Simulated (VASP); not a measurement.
# CoSi (P2_13) in VASP: single point with PBE

Aim: the single point of CoSi with PBE.

All numbers are computed with VASP 6.6.1; they aren't measurements. Logs are shortened: lines on timing, memory, paths and dates and some standing lists are left out, and cuts for length are marked.

### Step 1. The cell of the first run

It takes space group P2_13 (No. 198, cubic). The conventional cell has a = 4.430 Å, b = 4.430 Å, c = 4.430 Å, α = 90.00°, β = 90.00°, γ = 90.00°. Within 3.1 Å of Co (site symmetry 3) lie 7 Si at 2.32 to 2.43 Å and 6 Co at 2.72 Å. Si (site symmetry 3) has 7 Co at 2.32 to 2.43 Å and 6 Si at 2.74 Å within 3.1 Å.

### Step 2. Single point, PBE

Input file INCAR:

```
ALGO = Normal
EDIFF = 1E-7
ENCUT = 520
GGA = PE
ISIF = 2
ISMEAR = 0
LASPH = T
LCHARG = T
LELF = T
LREAL = F
LVHAR = T
LWAVE = F
NBANDS = 36
NELM = 100
PREC = Accurate
SIGMA = 0.1
```

Input file KPOINTS:

```
k-points
0
Gamma
  8 8 8
```

Input file POSCAR:

```
CoSi
1.0
    4.4303090966      0.0000000000      0.0000000000
    0.0000000000      4.4303090966      0.0000000000
    0.0000000000      0.0000000000      4.4303090966
Co Si
4 4
Direct
    0.3549680510      0.6450319490      0.8549680510
    0.6450319490      0.1450319490      0.6450319490
    0.1450319490      0.3549680510      0.3549680510
    0.8549680510      0.8549680510      0.1450319490
    0.6568182482      0.3431817518      0.1568182482
    0.3431817518      0.8431817518      0.3431817518
    0.8431817518      0.6568182482      0.6568182482
    0.1568182482      0.1568182482      0.8431817518
```

Potentials or basis: VASP PAW PBE potentials, release 64 (Co, Si).

On the command line:

```console
$ cat potpaw_PBE.64/Co/POTCAR potpaw_PBE.64/Si/POTCAR > POTCAR
$ mpirun -np 1 vasp_std > vasp.out
```

OUTCAR:

```text
EDIFF = 1E-7
   ENCUT = 520
   GGA = PE
   ISIF = 2
   ISMEAR = 0
   LASPH = T
   LREAL = F
   NELM = 100
   PREC = Accurate

 ion  position               nearest neighbor table
   1  0.355  0.645  0.855-   5 2.32   6 2.33   7 2.33   8 2.33   8 2.43   6 2.43   7 2.43   2 2.72
                             3 2.72   3 2.72   2 2.72   4 2.72   4 2.72
   2  0.645  0.145  0.645-   6 2.32   5 2.33   7 2.33   8 2.33   7 2.43   5 2.43   8 2.43   3 2.72
                             4 2.72   1 2.72   4 2.72   1 2.72   3 2.72
   3  0.145  0.355  0.355-   7 2.32   6 2.33   5 2.33   8 2.33   5 2.43   8 2.43   6 2.43   1 2.72
                             1 2.72   2 2.72   4 2.72   4 2.72   2 2.72
   4  0.855  0.855  0.145-   8 2.32   6 2.33   7 2.33   5 2.33   7 2.43   5 2.43   6 2.43   1 2.72
                             2 2.72   3 2.72   2 2.72   1 2.72   3 2.72
   5  0.657  0.343  0.157-   1 2.32   2 2.33   3 2.33   4 2.33   4 2.43   2 2.43   3 2.43   8 2.74
                             6 2.74   7 2.74   6 2.74   7 2.74   8 2.74
   6  0.343  0.843  0.343-   2 2.32   1 2.33   3 2.33   4 2.33   3 2.43   1 2.43   4 2.43   5 2.74
                             7 2.74   8 2.74   8 2.74   5 2.74   7 2.74
   7  0.843  0.657  0.657-   3 2.32   2 2.33   1 2.33   4 2.33   1 2.43   4 2.43   2 2.43   8 2.74
                             5 2.74   5 2.74   6 2.74   8 2.74   6 2.74
   8  0.157  0.157  0.843-   4 2.32   2 2.33   3 2.33   1 2.33   3 2.43   1 2.43   2 2.43   7 2.74
                             6 2.74   5 2.74   7 2.74   6 2.74   5 2.74

  LATTYP: Found a simple cubic cell.
 ALAT       =     4.4303090966

  Lattice vectors:

 A1 = (   4.4303090966,   0.0000000000,   0.0000000000)
 A2 = (   0.0000000000,   4.4303090966,   0.0000000000)
 A3 = (   0.0000000000,   0.0000000000,   4.4303090966)

Analysis of symmetry for initial positions (statically):
=====================================================================
 Subroutine PRICEL returns:
 Original cell was already a primitive cell.

 Routine SETGRP: Setting up the symmetry group for a
 simple cubic supercell.

 Subroutine GETGRP returns: Found 12 space group operations
 (whereof  3 operations were pure point group operations)
 out of a pool of 48 trial point group operations.

The static configuration has the point symmetry C_3 .
 The point group associated with its full space group is T   .

Analysis of symmetry for dynamics (positions and initial velocities):
=====================================================================
 Subroutine PRICEL returns:
 Original cell was already a primitive cell.

 Routine SETGRP: Setting up the symmetry group for a
 simple cubic supercell.

 Subroutine GETGRP returns: Found 12 space group operations
 (whereof  3 operations were pure point group operations)
 out of a pool of 48 trial point group operations.

The dynamic configuration has the point symmetry C_3 .
 The point group associated with its full space group is T   .

 Subroutine INISYM returns: Found 12 space group operations
 (whereof  3 operations are pure point group operations),
 and found     1 'primitive' translations

----------------------------------------------------------------------------------------

                                     Primitive cell

  volume of cell :      86.9565

  direct lattice vectors                    reciprocal lattice vectors
     4.430309097  0.000000000  0.000000000     0.225717885  0.000000000  0.000000000
     0.000000000  4.430309097  0.000000000     0.000000000  0.225717885  0.000000000
     0.000000000  0.000000000  4.430309097     0.000000000  0.000000000  0.225717885

  length of vectors
     4.430309097  4.430309097  4.430309097     0.225717885  0.225717885  0.225717885

  position of ions in fractional coordinates (direct lattice)
     0.354968051  0.645031949  0.854968051
     0.645031949  0.145031949  0.645031949
     0.145031949  0.354968051  0.354968051
     0.854968051  0.854968051  0.145031949
     0.656818248  0.343181752  0.156818248
     0.343181752  0.843181752  0.343181752
     0.843181752  0.656818248  0.656818248
     0.156818248  0.156818248  0.843181752

  ion indices of the primitive-cell ions
   primitive index   ion index
                 1           1
                 2           2
                 3           3
                 4           4
                 5           5
                 6           6
                 7           7
                 8           8

----------------------------------------------------------------------------------------

 KPOINTS: k-points

Automatic generation of k-mesh.
 Grid dimensions read from file:
 generate k-points for:    8    8    8

 Generating k-lattice:

  Cartesian coordinates                     Fractional coordinates (reciprocal lattice)
     0.028214736  0.000000000  0.000000000     0.125000000  0.000000000  0.000000000
     0.000000000  0.028214736  0.000000000     0.000000000  0.125000000  0.000000000
     0.000000000  0.000000000  0.028214736     0.000000000  0.000000000  0.125000000

  Length of vectors
     0.028214736  0.028214736  0.028214736

  Shift w.r.t. Gamma in fractional coordinates (k-lattice)
     0.000000000  0.000000000  0.000000000

 Subroutine IBZKPT returns following result:
 ===========================================

 Found     45 irreducible k-points:

 Following reciprocal coordinates:
            Coordinates               Weight
  0.000000  0.000000  0.000000      1.000000
  0.125000  0.000000  0.000000      6.000000
  0.250000  0.000000  0.000000      6.000000
  0.375000  0.000000  0.000000      6.000000
  0.500000  0.000000  0.000000      3.000000
  0.125000  0.125000  0.000000     12.000000
[... 16 lines left out ...]
  0.250000  0.125000  0.125000     24.000000
  0.375000  0.125000  0.125000     24.000000
 [... further k-points ...]
   k-points           NKPTS =     45   k-points in BZ     NKDIM =     45   number of bands    NBANDS=     36
   number of dos      NEDOS =    301   number of ions     NIONS =      8
   total plane-waves  NPLWV =  46656
   dimension x,y,z NGX =    36 NGY =   36 NGZ =   36
   dimension x,y,z NGXF=    72 NGYF=   72 NGZF=   72
   ions per type =               4   4
   NGX,Y,Z   is equivalent  to a cutoff of  13.51, 13.51, 13.51 a.u.
   NGXF,Y,Z  is equivalent  to a cutoff of  27.02, 27.02, 27.02 a.u.
 SYSTEM =  unknown system
   PREC   = accura    normal or accurate (medium, high low for compatibility)
   ISTART =      0    job   : 0-new  1-cont  2-samecut
   ICHARG =      2    charge: 1-file 2-atom 10-const
   ISPIN  =      1    spin polarized calculation?
   LNONCOLLINEAR =      F non collinear calculations
   LSORBIT =      F    spin-orbit coupling
   LASPH  =      T    aspherical Exc in radial PAW
   ENCUT  =  520.0 eV  38.22 Ry    6.18 a.u.   8.24  8.24  8.24*2*pi/ulx,y,z
   NELM   =    100;   NELMIN=  2; NELMDL= -5     # of ELM steps
   EDIFF  = 0.1E-06   stopping-criterion for ELM
   LREAL  =      F    real-space projection
   EDIFFG = 0.1E-05   stopping-criterion for IOM
   NSW    =      0    number of steps for IOM
   IBRION =     -1    ionic relax: 0-MD 1-quasi-New 2-CG
   NFREE  =      0    steps in history (QN), initial steepest desc. (CG)
   ISIF   =      2    stress and relaxation
   ISYM   =      2    0-nonsym 1-usesym 2-fastsym
   POTIM  = 0.5000    time-step for ionic-motion
   TEBEG  =    0.0;   TEEND  =   0.0 temperature during run
   PSTRESS=    0.0 pullay stress
   NELECT =      52.0000    total number of electrons
   NUPDOWN=      -1.0000    fix difference up-down
   EMIN   =  10.00;   EMAX   =-10.00  energy-range for DOS
   EFERMI =   0.00;   METHOD = LEGACY
   ISMEAR =     0;   SIGMA  =   0.10  broadening in eV -4-tet -1-fermi 0-gaus
   EFERMI_NEDOS =   21; number of points for ismear=-14 and -15
   IALGO  =     38    algorithm
   IMIX   =      4    mixing-type and parameters
     AMIX     =   0.40;   BMIX     =  1.00
     AMIX_MAG =   1.60;   BMIX_MAG =  1.00
  volume/ion in A,a.u.               =      10.87        73.35
  Fermi-wavevector in a.u.,A,eV,Ry     =   1.379247  2.606398 25.882651  1.902321
  Thomas-Fermi vector in A             =   2.504234
   LORBIT       =      0    0 simple, 1 ext, 2 COOP (PROOUT), +10 PAW based schemes
   GGA     = PE    functional components
   LHFCALC =     F    Hartree Fock is set to
   AEXX    =    0.0000 exact exchange contribution
   IVDW    =     0    specifies the selected vdW correction
   LEPSILON=     F    determine dielectric tensor
   LRPA    =     F    only Hartree local field effects (RPA)
 non-spin polarized calculation
 Gauss-broadening in eV      SIGMA  =   0.10
  energy-cutoff  :      520.00
  volume of cell :       86.96
 maximum number of plane-waves:      2360
 NGX is ok and might be reduce to    36
   NGX = 17   NGY = 17   NGZ = 17

 number of electron      52.0000004 magnetization

 Free energy of the ion-electron system (eV)
  ---------------------------------------------------
  ext. energy  EPLUGINS =         0.00000000
  ---------------------------------------------------
  free energy    TOTEN  =       -54.75147012 eV

  energy without entropy =      -54.74461019  energy(sigma->0) =      -54.74804015

 E-fermi :  12.1269     XC(G=0): -12.8688

 val. band max:       12.1076777059   @ k =   0.5000   0.5000   0.3750
 cond. band min:      12.2462665067   @ k =   0.3750   0.3750   0.3750
 fundamental gap:      0.1385888008
 Fermi energy:        12.1269394743

 k-point     1 :       0.0000    0.0000    0.0000
  band No.  band energies     occupation
      1      -1.5617      2.00000
      2       3.9336      2.00000
      3       3.9336      2.00000
      4       3.9336      2.00000
      5       6.6343      2.00000
      6       6.6343      2.00000
[... 28 lines left out ...]
     35      15.6838      0.00000
     36      16.9772      0.00000

 k-point     2 :       0.1250    0.0000    0.0000
  band No.  band energies     occupation
      1      -1.4453      2.00000
      2       3.1401      2.00000
      3       4.0080      2.00000
      4       4.5045      2.00000
      5       6.2004      2.00000
      6       6.7040      2.00000
[... 28 lines left out ...]
     35      16.1014      0.00000
     36      17.4205      0.00000

 k-point     3 :       0.2500    0.0000    0.0000
  band No.  band energies     occupation
      1      -1.0996      2.00000
      2       2.1585      2.00000
      3       4.2253      2.00000
      4       4.9583      2.00000
      5       6.0026      2.00000
      6       6.8569      2.00000
[... 28 lines left out ...]
     35      16.7973      0.00000
     36      17.4911      0.00000

 k-point     4 :       0.3750    0.0000    0.0000
  band No.  band energies     occupation
      1      -0.5356      2.00000
      2       1.1463      2.00000
      3       4.5637      2.00000
      4       5.2089      2.00000
      5       5.9926      2.00000
      6       6.8078      2.00000
[... 28 lines left out ...]
     35      16.9446      0.00000
     36      17.7039      0.00000

 k-point     5 :       0.5000    0.0000    0.0000
  band No.  band energies     occupation
      1       0.2255      2.00000
      2       0.2255      2.00000
      3       4.9632      2.00000
      4       4.9632      2.00000
      5       6.3697      2.00000
      6       6.3697      2.00000
[... 655 lines left out ...]
 k-point    22 :       0.1250    0.1250    0.1250
  band No.  band energies     occupation
      1      -1.2142      2.00000
      2       2.8945      2.00000
      3       3.5534      2.00000
      4       4.7397      2.00000
      5       6.1904      2.00000
      6       6.8904      2.00000
[... 28 lines left out ...]
     35      16.8685      0.00000
     36      16.9355      0.00000

 k-point    23 :       0.2500    0.1250    0.1250
  band No.  band energies     occupation
      1      -0.8719      2.00000
      2       2.2623      2.00000
      3       3.5994      2.00000
      4       4.8567      2.00000
      5       6.0529      2.00000
      6       6.7204      2.00000
[... 28 lines left out ...]
     35      16.6440      0.00000
     36      17.2077      0.00000

 k-point    24 :       0.3750    0.1250    0.1250
  band No.  band energies     occupation
      1      -0.3145      2.00000
      2       1.3290      2.00000
      3       3.9623      2.00000
      4       4.9041      2.00000
      5       5.7667      2.00000
      6       6.5031      2.00000
[... 28 lines left out ...]
     35      16.9513      0.00000
     36      17.7616      0.00000

 [... further k-points ...]

------------------------ aborting loop because EDIFF is reached ----------------------------------------

  FORCE on cell =-STRESS in cart. coord.  units (eV):
  Direction    XX          YY          ZZ          XY          YZ          ZX
  --------------------------------------------------------------------------------------
  -------------------------------------------------------------------------------------
  Total       -0.0202256     -0.0202256     -0.0202256      0.0000000      0.0000000      0.0000000
  in kB       -0.3726579     -0.3726579     -0.3726579      0.0000000      0.0000000      0.0000000
  external PRESSURE =      -0.3726579 kB  Pullay stress =       0.0000000 kB

 VOLUME and BASIS-vectors are now :
 -----------------------------------------------------------------------------
  energy-cutoff  :      520.00
  volume of cell :       86.96
      direct lattice vectors                 reciprocal lattice vectors
     4.430309097  0.000000000  0.000000000     0.225717885  0.000000000  0.000000000
     0.000000000  4.430309097  0.000000000     0.000000000  0.225717885  0.000000000
     0.000000000  0.000000000  4.430309097     0.000000000  0.000000000  0.225717885

 POSITION                                       TOTAL-FORCE (eV/Angst)
 -----------------------------------------------------------------------------------
      1.57262      2.85769      3.78777        -0.001145      0.001145     -0.001145
      2.85769      0.64254      2.85769         0.001145      0.001145      0.001145
      0.64254      1.57262      1.57262         0.001145     -0.001145     -0.001145
      3.78777      3.78777      0.64254        -0.001145     -0.001145      0.001145
      2.90991      1.52040      0.69475        -0.001033      0.001033     -0.001033
      1.52040      3.73556      1.52040         0.001033      0.001033      0.001033
      3.73556      2.90991      2.90991         0.001033     -0.001033     -0.001033
      0.69475      0.69475      3.73556        -0.001033     -0.001033      0.001033
 -----------------------------------------------------------------------------------
    total drift:                               -0.000000      0.000000      0.000000

  FREE ENERGIE OF THE ION-ELECTRON SYSTEM (eV)
  ---------------------------------------------------
  free  energy   TOTEN  =       -54.7514701213 eV

  energy  without entropy=      -54.7446101884  energy(sigma->0) =      -54.74804015
```

Wall time 4.8 min (1 thread of Intel Xeon 8259CL, shared host); peak memory 0.27 GiB.

Results:

```
Free energy            : -54.7515 eV
Pressure               : 0.0 GPa
Band gap on the k mesh : zero (bands 26 and 27 overlap by 0.21 eV)
```

Caveat: the run has no spin polarisation.
